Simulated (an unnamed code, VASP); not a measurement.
**WF3: VASP beside the unnamed code**

```
CELL_PARAMETERS angstrom
3.44697 0.00000 0.00000
0.00000 3.44697 0.00000
0.00000 0.00000 3.44697
ATOMIC_POSITIONS crystal
W 0.50000 0.50000 0.50000
F 0.50000 0.00000 0.00000
F 0.00000 0.50000 0.00000
F 0.00000 0.00000 0.50000
```

Alike in both runs: functional PBE; k mesh 6 × 6 × 6; occupations gaussian, width 0.1 eV; collinear spin.

The unnamed code relaxed the structure, and its values are those at the end. VASP's run is a single point on that final structure, the one shown.

|  | VASP | unnamed code |
| --- | --- | --- |
| version | VASP 6.6.1 | unnamed code |
| potentials or method | VASP PAW PBE potentials, release 64 (W_sv, F) | scalar-relativistic, plane waves, PAW |
| plane-wave cutoff (eV) | 520 | 420 |
| valence electrons in the cell | 35 | 35 |

The unnamed code gave:

| Item | Value |
| --- | --- |
| gap on the k mesh at the Fermi level (eV) | none |
| pressure (GPa) | -0.2 |
| net moment per atom (μB) | 0.72 |
| size of the moment on the site where the two differ most (μB) | 1.96 |

Q: Estimate VASP's values.

A: gap on the k mesh at the Fermi level (eV): none; pressure (GPa): -0.1; net moment per atom (μB): 0.72; size of the moment on the site where the two differ most (μB): 2.42.

Site moments also hang on the region over which each program counts them. A gap of «none» marks a metal or a gap that the smearing closes.

Neither program's run includes spin-orbit coupling.

Cost of the runs:

- unnamed code: 19 s of wall time on 1 thread of an Intel Xeon at 2.5 GHz (Skylake/Cascade Lake), started by `dft run input.yaml --threads 1 --pin off --max-ram 2560MiB --backend cpu --events-out ev --progress --plain --runs-dir out`.

Each time is that of a single run on a shared host, so it is rough. The unnamed code's time covers its whole relaxation, of 2 steps. The unnamed code was a development build.
